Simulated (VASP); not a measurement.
MgBe2SO2, 6 atoms in the cell. It takes space group P-4m2 (No. 115, tetragonal). The conventional cell has a = 3.804 Å, b = 3.804 Å, c = 5.370 Å, α = 90.00°, β = 90.00°, γ = 90.00°. Within 3.0 Å of Mg (site symmetry -4m2) lie 4 O at 2.30 Å and 6 Be at 2.68 to 2.69 Å. Within 3.0 Å of Be (site symmetry -4m2) lie 4 O at 2.30 Å and 2 S at 2.68 Å and 4 Mg at 2.69 Å. Within 3.1 Å of Be (site symmetry -4m2) lie 4 O at 2.35 Å and 2 Mg at 2.68 Å and 4 S at 2.69 Å. Within 3.1 Å of S (site symmetry -4m2) lie 4 O at 2.35 Å and 6 Be at 2.68 to 2.69 Å. O (site symmetry 2mm) has 2 Mg at 2.30 Å and 4 Be at 2.30 to 2.35 Å and 2 S at 2.35 Å within 3.0 Å. The cell was generated, and may not be a known phase.

| Item | Value |
| --- | --- |
| Program | VASP 6.6.1 |
| Task | relaxation of cell and atoms |
| Functional | PBE |
| Potentials or basis | VASP PAW PBE potentials, release 64 (Mg_sv, Be, S, O) |
| Cutoff | 840 eV |
| k mesh | 4 × 4 × 4 |
| Occupations | gaussian, width 0.1 eV |
| Spin | no spin polarisation |
| Dipole correction | no |
| Further INCAR settings | ALGO = Normal; EDIFF = 1e-07; IBRION = 2; EDIFFG = -0.04; NSW = 90; ISIF = 3 |

Potentials or basis: VASP PAW PBE potentials, release 64 (Mg_sv, Be, S, O).

The run is started by

```sh
$ cat potpaw_PBE.64/Mg_sv/POTCAR potpaw_PBE.64/Be/POTCAR potpaw_PBE.64/S/POTCAR potpaw_PBE.64/O/POTCAR > POTCAR
$ mpirun -np 1 vasp_std > vasp.out
```

Hardware: 1 thread of AMD EPYC 7R43 64-Core Processor (Zen 3), on a shared host.

**Question.** How long does it take, and how much memory?

**Answer.** Run time: 17 min on 1 thread of AMD EPYC 7R43 64-Core Processor (Zen 3) (shared host), peak memory 0.27 GiB. Counts: scf iterations 225, k points 18, ion steps 20.
